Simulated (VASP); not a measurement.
Here is a VASP 6.6.1 calculation.

File INCAR:

```
SYSTEM = AlCo
  ALGO = Normal
  EDIFF = 1E-7
  ENCUT = 520
  GGA = PE
  ISIF = 2
  ISMEAR = 0
  LASPH = .TRUE.
  LCHARG = .FALSE.
  LREAL = .FALSE.
  LWAVE = .FALSE.
  NBANDS = 34
  NELM = 60
  PREC = Accurate
  SIGMA = 0.05
```

Contents of KPOINTS:

```
k-points
0
G
  1 1 11
  0 0 0
```

POSCAR

```
AlCo
1.0
   11.3000000000      0.0000000000      0.0000000000
    0.0000000000     13.3000000000      0.0000000000
    0.0000000000      0.0000000000      4.7065725379
Al Co
4 4
Direct
    0.6315049633      0.5000000000      0.0697805493
    0.5000000000      0.3522697387      0.3333333333
    0.5000000000      0.6477302613      0.3333333333
    0.3684950367      0.5000000000      0.5968861174
    0.4048446726      0.5000000000      0.1016087682
    0.5951553274      0.5000000000      0.5650578984
    0.5000000000      0.3802712160      0.8333333333
    0.5000000000      0.6197287840      0.8333333333
```

Potentials or basis: VASP PAW PBE potentials, release 64 (Al, Co).

Launch:

```sh
$ cat potpaw_PBE.64/Al/POTCAR potpaw_PBE.64/Co/POTCAR > POTCAR
$ mpirun -np 1 vasp_std > vasp.out
```

Q: What does it give for the largest force?

A: 0.025 eV/Å.

Forces in eV/Å, atoms in the order of the input:
```
Al  -0.017  0.000 -0.016
Al   0.000 -0.001  0.000
Al   0.000  0.001  0.000
Al   0.017  0.000  0.016
Co  -0.016  0.000 -0.019
Co   0.016  0.000  0.019
Co   0.000 -0.022  0.000
Co   0.000  0.022  0.000
```

Caveat: the run has no spin polarisation. Spin polarisation is off, so any magnetic state and its effect on volume and gap are missing.

Time and hardware: the PBE single point behind this (8 atoms in its input) needed 4.7 min of wall time on one MPI rank of Intel Xeon Platinum 8375C (Ice Lake). The host was shared with other jobs.
